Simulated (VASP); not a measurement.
# Sr7Ti8SnO23 (a cell with a defect) in VASP: single point with PBEsol

Aim: the single point of Sr7Ti8SnO23 (a cell with a defect) with PBEsol.

All numbers are computed with VASP 6.6.1; they aren't measurements. Logs are shortened: lines on timing, memory, paths and dates and some standing lists are left out, and cuts for length are marked.

### Step 1. The cell of the first run

The cell holds a defect, 39 atoms: a = 7.783 Å, b = 7.783 Å, c = 7.783 Å, α = 90.00°, β = 90.00°, γ = 90.00°.

### Step 2. Single point, PBEsol

File INCAR:

```
SYSTEM = Sr7Ti8SnO23
ALGO = Normal
EDIFF = 1E-6
ENCUT = 520
GGA = PS
GGA_COMPAT = .False.
ISIF = 2
ISMEAR = -1
ISYM = 0
LASPH = .True.
LCHARG = .True.
LELF = .True.
LREAL = Auto
LVHAR = .True.
LWAVE = .False.
NBANDS = 184
NELM = 120
PREC = Accurate
SIGMA = 0.05
```

File KPOINTS:

```
Automatic mesh
0
Gamma
  1 1 1
  0.25 0.25 0.25
```

File POSCAR:

```
Sr7Ti8SnO23
1.0
    7.7828210000      0.0000000000      0.0000000000
    0.0000000000      7.7828210000      0.0000000000
    0.0000000000      0.0000000000      7.7828210000
Sr Sn Ti O
7 1 8 23
Direct
    0.0027700000      0.0063600000      0.9978410000
    0.0003080000      0.0075160000      0.5059030000
    0.9981720000      0.5002410000      0.9972730000
    0.9990640000      0.5043630000      0.4997560000
    0.5085180000      0.0009620000      0.0010820000
    0.5067990000      0.0110350000      0.5026320000
    0.5094150000      0.5000440000      0.9966190000
    0.5034420000      0.5447150000      0.4839120000
    0.2601220000      0.2604680000      0.2599920000
    0.2544130000      0.2560540000      0.7379330000
    0.2504510000      0.7607970000      0.2459120000
    0.2537960000      0.7551600000      0.7573130000
    0.7612560000      0.2548850000      0.2498810000
    0.7521490000      0.2551630000      0.7524470000
    0.7570820000      0.7568480000      0.2490230000
    0.7550530000      0.7536760000      0.7528790000
    0.2320880000      0.2289440000      0.4999880000
    0.2180760000      0.7472870000      0.0030360000
    0.2795460000      0.7459090000      0.5002390000
    0.7459040000      0.2319730000      0.0010360000
    0.7609200000      0.2521320000      0.4990680000
    0.7725420000      0.7611660000      0.0012220000
    0.7159620000      0.7332600000      0.5002640000
    0.0007710000      0.2334520000      0.2355350000
    0.0010050000      0.2464070000      0.7649650000
    0.9979190000      0.7603570000      0.2816360000
    0.9968800000      0.7448550000      0.7208540000
    0.4942910000      0.2532090000      0.2337410000
    0.4949950000      0.2366250000      0.7633200000
    0.4980430000      0.7282570000      0.2305200000
    0.4982010000      0.7475770000      0.7767340000
    0.2615190000      0.9974970000      0.2400070000
    0.2436110000      0.9969510000      0.7622330000
    0.2304560000      0.4936020000      0.2385410000
    0.2438770000      0.4932960000      0.7692010000
    0.7357010000      0.9952370000      0.2625630000
    0.7496570000      0.9949440000      0.7368330000
    0.7635430000      0.4980420000      0.2384200000
    0.7508830000      0.4977290000      0.7654230000
```

Potentials or basis: VASP PAW PBE potentials, release 64 (Sr_sv, Sn_d, Ti_sv, O).

On the command line:

```console
cat potpaw_PBE.64/Sr_sv/POTCAR potpaw_PBE.64/Sn_d/POTCAR potpaw_PBE.64/Ti_sv/POTCAR potpaw_PBE.64/O/POTCAR > POTCAR
mpirun -np 1 vasp_std > vasp.out
```

OUTCAR:

```text
SYSTEM = Sr7Ti8SnO23
   EDIFF = 1E-6
   ENCUT = 520
   GGA = PS
   ISIF = 2
   ISMEAR = -1
   ISYM = 0
   LASPH = .True.
   LREAL = Auto
   NELM = 120
   PREC = Accurate

 ion  position               nearest neighbor table
   1  0.003  0.006  0.998-  24 2.56  25 2.60  22 2.62  18 2.62  33 2.62  20 2.66  32 2.76  37 2.83
                            26 2.92  36 2.93  27 2.97  11 3.33  13 3.33  12 3.34  14 3.35  16 3.35
   2  0.000  0.008  0.506-  17 2.50  26 2.60  27 2.64  37 2.65  21 2.66  24 2.74  25 2.74  33 2.75
                            36 2.80  32 2.90  19 2.98  23 3.07  10 3.30  14 3.34  13 3.34  16 3.35
   3  0.998  0.500  0.997-  18 2.57  34 2.61  35 2.61  38 2.62  39 2.64  25 2.68  22 2.68  24 2.78
                            20 2.87  27 2.87  26 3.00  13 3.30  14 3.31  16 3.33  15 3.37  12 3.37
   4  0.999  0.504  0.500-  27 2.54  26 2.62  21 2.70  34 2.72  38 2.74  17 2.81  39 2.83  23 2.83
                            35 2.83  25 2.88  19 2.88  24 2.95  13 3.31  10 3.33   9 3.35  15 3.35
   5  0.509  0.001  0.001-  20 2.58  29 2.61  31 2.64  28 2.67  32 2.67  36 2.70  30 2.77  22 2.78
                            33 2.78  37 2.78  18 3.00  15 3.33  16 3.33  11 3.34  12 3.35  14 3.35
   6  0.507  0.011  0.503-  36 2.58  37 2.63  29 2.68  23 2.71  19 2.72  21 2.73  17 2.73  32 2.80
                            28 2.82  33 2.88  31 2.96  30 3.06  10 3.29   9 3.32  14 3.32  13 3.38
   7  0.509  0.500  0.997-  30 2.54  31 2.58  39 2.60  28 2.67  35 2.72  38 2.73  29 2.74  20 2.78
                            34 2.87  22 2.89  18 2.97  14 3.29  16 3.34  13 3.37  12 3.37   9 3.38
   8  0.503  0.545  0.484-  23 2.21  19 2.35  30 2.44  31 2.77  38 2.81  15 3.16  11 3.18  16 3.30
                            12 3.31   6 3.63   7 3.81   4 3.87   4 3.94   7 4.01   6 4.16
   9  0.260  0.260  0.260-  28 1.83  34 1.84  17 1.90  24 2.04  32 2.05   6 3.32   4 3.35   7 3.38
                             2 3.41   3 3.44   5 3.45   1 3.48
  10  0.254  0.256  0.738-  35 1.86  17 1.87  29 1.89  25 1.98  33 2.03   6 3.29   2 3.30   4 3.33
                             7 3.41   3 3.42   1 3.42   5 3.47
  11  0.250  0.761  0.246-  32 1.84  18 1.91  30 1.95  26 1.98  19 2.00  34 2.09   8 3.18   1 3.33
                             5 3.34   2 3.40   3 3.42   4 3.42   6 3.43   7 3.46
  12  0.254  0.755  0.757-  33 1.88  31 1.91  18 1.93  19 2.01  27 2.02  35 2.04   8 3.31   1 3.34
                             5 3.35   7 3.37   3 3.37   2 3.40   4 3.43   6 3.43
  13  0.761  0.255  0.250-  24 1.87  38 1.89  21 1.94  20 1.95  36 2.03  28 2.08   3 3.30   4 3.31
                             1 3.33   2 3.34   7 3.37   6 3.38   5 3.39
  14  0.752  0.255  0.752-  39 1.89  25 1.94  20 1.94  21 1.97  29 2.01  37 2.03   7 3.29   3 3.31
                             6 3.32   2 3.34   1 3.35   5 3.35   4 3.36
  15  0.757  0.757  0.249-  36 1.87  26 1.89  22 1.93  23 1.99  38 2.02  30 2.03   8 3.16   5 3.33
                             4 3.35   1 3.35   3 3.37   2 3.37   7 3.40   6 3.41
  16  0.755  0.754  0.753-  37 1.88  27 1.90  22 1.94  39 1.99  23 2.00  31 2.01   8 3.30   3 3.33
                             5 3.33   7 3.34   1 3.35   2 3.35   4 3.35   6 3.40
  17  0.232  0.229  0.500-  10 1.87   9 1.90   2 2.50   6 2.73   4 2.81
  18  0.218  0.747  0.003-  11 1.91  12 1.93   3 2.57   1 2.62   7 2.97   5 3.00
  19  0.280  0.746  0.500-  11 2.00  12 2.01   8 2.35   6 2.72   4 2.88   2 2.98
  20  0.746  0.232  0.001-  14 1.94  13 1.95   5 2.58   1 2.66   7 2.78   3 2.87
  21  0.761  0.252  0.499-  13 1.94  14 1.97   2 2.66   4 2.70   6 2.73
  22  0.773  0.761  0.001-  15 1.93  16 1.94   1 2.62   3 2.68   5 2.78   7 2.89
  23  0.716  0.733  0.500-  15 1.99  16 2.00   8 2.21   6 2.71   4 2.83   2 3.07
  24  0.001  0.233  0.236-  13 1.87   9 2.04   1 2.56   2 2.74   3 2.78   4 2.95
[... 194 lines left out ...]
   IVDW    =     0    specifies the selected vdW correction
   LEPSILON=     F    determine dielectric tensor
   LRPA    =     F    only Hartree local field effects (RPA)
 non-spin polarized calculation
  energy-cutoff  :      520.00
  volume of cell :      471.42
 maximum number of plane-waves:     12704
 NGX is ok and might be reduce to    60

 number of electron     317.9999981 magnetization

 Free energy of the ion-electron system (eV)
  ---------------------------------------------------
  ext. energy  EPLUGINS =         0.00000000
  ---------------------------------------------------
  free energy    TOTEN  =      -323.17231154 eV

  energy without entropy =     -323.09768376  energy(sigma->0) =     -323.13499765

 E-fermi :   6.7076     XC(G=0): -11.5231

 val. band max:        6.6219393844   @ k =  -0.2500  -0.2500   0.2500
 cond. band min:       6.8197796068   @ k =  -0.2500   0.2500   0.2500
 fundamental gap:      0.1978402224
 Fermi energy:         6.7076094041

 k-point     1 :       0.2500    0.2500    0.2500
  band No.  band energies     occupation
      1     -51.8187      2.00000
      2     -51.7926      2.00000
      3     -51.6845      2.00000
      4     -51.6774      2.00000
      5     -51.6701      2.00000
      6     -51.6185      2.00000
[... 685 lines left out ...]
    170       7.9079      0.00000
    171       7.9558      0.00000
 [bands above 171 left out]

------------------------ aborting loop because EDIFF is reached ----------------------------------------

  FORCE on cell =-STRESS in cart. coord.  units (eV):
  Direction    XX          YY          ZZ          XY          YZ          ZX
  --------------------------------------------------------------------------------------
  -------------------------------------------------------------------------------------
  Total        4.4531359      8.6576819      4.6366111      0.3895854      0.3258952     -0.5164677
  in kB       15.1344070     29.4239574     15.7579648      1.3240433      1.1075860     -1.7552646
  external PRESSURE =      20.1054431 kB  Pullay stress =       0.0000000 kB

 VOLUME and BASIS-vectors are now :
 -----------------------------------------------------------------------------
  energy-cutoff  :      520.00
  volume of cell :      471.42
      direct lattice vectors                 reciprocal lattice vectors
     7.782821000  0.000000000  0.000000000     0.128488115  0.000000000  0.000000000
     0.000000000  7.782821000  0.000000000     0.000000000  0.128488115  0.000000000
     0.000000000  0.000000000  7.782821000     0.000000000  0.000000000  0.128488115

 POSITION                                       TOTAL-FORCE (eV/Angst)
 -----------------------------------------------------------------------------------
      0.02156      0.04950      7.76602        -0.069175     -0.068630      0.025114
      0.00240      0.05850      3.93735        -0.059828     -0.088076     -0.059250
      7.76859      3.89329      7.76160        -0.026393      0.044726      0.009155
      7.77554      3.92537      3.88951        -0.033640      0.015055     -0.003357
      3.95770      0.00749      0.00842         0.038143     -0.050712      0.020338
      3.94433      0.08588      3.91189        -0.024881     -0.039876     -0.004735
[... 31 lines left out ...]
      5.94252      3.87617      1.85558         0.012629      0.046861      0.034918
      5.84399      3.87374      5.95715        -0.004525     -0.041905     -0.016227
 -----------------------------------------------------------------------------------
    total drift:                                0.038809     -0.002363     -0.005608

  FREE ENERGIE OF THE ION-ELECTRON SYSTEM (eV)
  ---------------------------------------------------
  free  energy   TOTEN  =      -323.1723115365 eV

  energy  without entropy=     -323.0976837617  energy(sigma->0) =     -323.13499765
```

OSZICAR:

```text
N       E                     dE             d eps       ncg     rms          rms(c)
DAV:   1     0.492849685909E+04    0.49285E+04   -0.15229E+05  1472   0.201E+03
DAV:   2     0.717742131360E+03   -0.42108E+04   -0.40449E+04  1480   0.610E+02
DAV:   3    -0.295095389393E+03   -0.10128E+04   -0.96936E+03  1824   0.260E+02
[... 12 lines left out ...]
DAV:  16    -0.323172281863E+03    0.76965E-04   -0.13545E-03  2328   0.157E-01    0.739E-02
DAV:  17    -0.323172327266E+03   -0.45402E-04   -0.56012E-04  2104   0.106E-01    0.420E-02
DAV:  18    -0.323172315514E+03    0.11751E-04   -0.13549E-04  2216   0.605E-02    0.252E-02
DAV:  19    -0.323172312280E+03    0.32346E-05   -0.53679E-05  2216   0.248E-02    0.124E-02
DAV:  20    -0.323172311536E+03    0.74307E-06   -0.92852E-06  1760   0.120E-02
   1 F= -.32317231E+03 E0= -.32313500E+03  d E =-.746278E-01
```

stdout:

```text
POSCAR found type information on POSCAR SrSnTiO
 POSCAR found :  4 types and      39 ions
 scaLAPACK will be used
 -----------------------------------------------------------------------------
|                                                                             |
|                                                                             |
|     You enforced a specific xc type in the INCAR file but a different       |
|     I HOPE YOU KNOW WHAT YOU ARE DOING!                                     |
|                                                                             |
 -----------------------------------------------------------------------------

 LDA part: xc-table for (Slater+PW92), standard interpolation
 POSCAR, INCAR and KPOINTS ok, starting setup
 FFT: planning ... GRIDC
 FFT: planning ... GRID_SOFT
 FFT: planning ... GRID
 WAVECAR not read
 entering main loop
```

Wall time 32 min (1 thread of Intel Xeon 8259CL, shared host); peak memory 0.65 GiB.

Results:

```yaml
Free_energy: -323.1723 eV
Pressure: 2.0 GPa
Largest_force: 0.334 eV/Å
Band_gap_on_the_k_mesh: 0.20 eV
```

Forces on the atoms (eV/Å):
```
Sr  -0.069 -0.069  0.025
Sr  -0.060 -0.088 -0.059
Sr  -0.026  0.045  0.009
Sr  -0.034  0.015 -0.003
Sr   0.038 -0.051  0.020
Sr  -0.025 -0.040 -0.005
Sr  -0.012  0.035  0.016
Sn  -0.027  0.022  0.037
Ti  -0.219 -0.200  0.153
Ti   0.173  0.144  0.059
Ti  -0.099 -0.226  0.014
Ti  -0.124  0.012 -0.108
Ti  -0.208 -0.095 -0.061
Ti   0.102 -0.103 -0.105
Ti  -0.050 -0.059 -0.161
Ti  -0.047 -0.003 -0.024
O   -0.022  0.021 -0.001
O    0.054  0.005 -0.179
O   -0.003 -0.014  0.162
O    0.001  0.077 -0.169
O   -0.009  0.003  0.203
O    0.033 -0.014  0.037
O   -0.004 -0.009  0.045
O    0.143  0.006 -0.007
O   -0.049  0.040  0.013
O    0.072 -0.015  0.040
O    0.143  0.030  0.033
O    0.192 -0.027 -0.040
O   -0.100  0.035  0.048
O    0.070 -0.013  0.052
O    0.010  0.017 -0.008
O    0.014  0.193 -0.056
O    0.079  0.032  0.012
O    0.002  0.150 -0.060
O    0.050 -0.112  0.009
O   -0.025  0.114  0.035
O    0.027  0.134  0.004
O    0.013  0.047  0.035
O   -0.005 -0.042 -0.016
```

Stress tensor (GPa, compression positive):
```
 1.51  0.13 -0.18
 0.13  2.94  0.11
-0.18  0.11  1.58
```

Caveat: the PAW data sets were made with another functional, which shifts forces and pressure a little; spin-orbit coupling is left out, which moves the levels of the heavy elements.
